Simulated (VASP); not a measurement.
Wanted: the native input for a VASP 6.6.1 run.

- Task: single point
- Functional: PBE
- Potentials or basis: VASP PAW PBE potentials, release 64 (Ga_d, Sn_d, O)
- Cutoff: 520 eV
- k mesh: 5 × 5 × 5
- Occupations: gaussian, width 0.15 eV
- Spin: no spin polarisation
- Dipole correction: no
- Further INCAR settings: ALGO = Normal; EDIFF = 1e-07; NBANDS = 34

The structure of Ga2SnO2 lies in POSCAR:

```
Ga2SnO2
1.0
   -1.7973428332      1.7973428332      6.4386859310
    1.7973428332     -1.7973428332      6.4386859310
    1.7973428332      1.7973428332     -6.4386859310
Ga Sn O
2 1 2
Direct
    0.3232900917      0.3232900917      0.0000000000
    0.6767099083      0.6767099083      0.0000000000
    0.0000000000      0.0000000000      0.0000000000
    0.7500000000      0.2500000000      0.5000000000
    0.2500000000      0.7500000000      0.5000000000
```

One way to write it, as run:

INCAR

```
PREC = Accurate
ENCUT = 520
EDIFF = 1E-7
ISMEAR = 0
SIGMA = 0.15
LREAL = False
LASPH = True
NELM = 80
ALGO = Normal
ISIF = 2
LWAVE = False
LCHARG = False
GGA = PE
NBANDS = 34
```

KPOINTS

```
regular mesh
0
Gamma
  5 5 5
```

Potentials or basis: VASP PAW PBE potentials, release 64 (Ga_d, Sn_d, O).

The run is started by

```console
$ cat potpaw_PBE.64/Ga_d/POTCAR potpaw_PBE.64/Sn_d/POTCAR potpaw_PBE.64/O/POTCAR > POTCAR
$ mpirun -np 1 vasp_std > vasp.out
```

Results of the run:

```
Pressure               : 0.2 GPa
Largest force          : 0.051 eV/Å
Band gap on the k mesh : zero (bands 26 and 27 overlap by 1.86 eV)
```

Caveat: the k points lie up to 0.36 Å⁻¹ apart, too coarse for converged energies and pressures of a metal; spin-orbit coupling is left out, which moves the levels of the heavy elements.

Wall time 6.2 min on 1 thread of Intel Xeon 8259CL, with other jobs on the host, peak memory 0.38 GiB.
